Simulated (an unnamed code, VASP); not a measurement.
# Ge in VASP and in the unnamed code

File INCAR:

```
  PREC = Accurate
  ENCUT = 520
  EDIFF = 1E-7
  ISMEAR = 0
  SIGMA = 0.1
  LREAL = False
  LASPH = True
  NELM = 60
  ALGO = Normal
  ISIF = 2
  LWAVE = False
  LCHARG = False
  LDIPOL = True
  IDIPOL = 3
  DIPOL = 0.5 0.5 0.500
  GGA = CA
  NBANDS = 21
```

KPOINTS

```
Automatic mesh
0
Gamma
  12 12 1
```

Contents of POSCAR:

```
Ge
1.0
    4.0850000000      0.0000000000      0.0000000000
   -2.0425000000      3.5377137745      0.0000000000
    0.0000000000      0.0000000000     28.0000000000
Ge
2
Direct
    0.3333333333      0.6666666667      0.5178571429
    0.6666666667      0.3333333333      0.4821428571
```

Input for the unnamed code:

```yaml
crystal:
  lattice:
    - [4.085, 0.0, 0.0]
    - [-2.0425, 3.5377137745, 0.0]
    - [0.0, 0.0, 28.0]
  atoms:
    - { symbol: Ge, position: [0.3333333333, 0.6666666667, 0.5178571429] }
    - { symbol: Ge, position: [0.6666666667, 0.3333333333, 0.4821428571] }
  periodic: [true, true, false]
basis:
  ecutwfc: 420
kpoints:
  mp_grid: { grid: [12, 12, 1] }
hamiltonian:
  xc: lda
  pseudopotentials: { kind: paw, paw: { folder: soft_1 } }
scf:
  occupations: { method: gaussian, width: 0.1 }
output:
  forces: true
  stress: true
  eigenvalues: true
```

Alike in both runs: task single point; functional LDA; k mesh 12 × 12 × 1; occupations gaussian, width 0.1 eV; no spin polarisation.

|  | VASP | unnamed code |
| --- | --- | --- |
| version | VASP 6.6.1 | unnamed code |
| potentials or method | VASP PAW LDA potentials, release 64 (Ge_d), cutoff 520 eV | scalar-relativistic, plane waves, PAW |
| valence electrons in the cell | 28 | 28 |

|  | VASP | unnamed code | unnamed code less VASP |
| --- | --- | --- | --- |
| gap on the k mesh at the Fermi level (eV) | none | none | - |
| rms of the force components (eV/Å) | 0.943 | 0.947 | +0.0046 |

LDA's correlation is that of Perdew and Zunger in VASP and of Perdew and Wang (1992) in the unnamed code. Atom by atom the forces differ by 0.005 eV/Å (rms over components). A gap of «none» marks a metal or a gap that the smearing closes.

Cost of the runs:

- unnamed code: 6.1 s of wall time on 1 thread of an Arm Neoverse V2, started by `dft run input.yaml --threads 1 --pin off --max-ram 3072MiB --backend cpu --events-out ev --progress --plain --runs-dir out`.

Each time is that of a single run on a host shared with other jobs, which can slow it. A time includes anything else that the run computed. The unnamed code was a development build. These times show the scale of the cost.
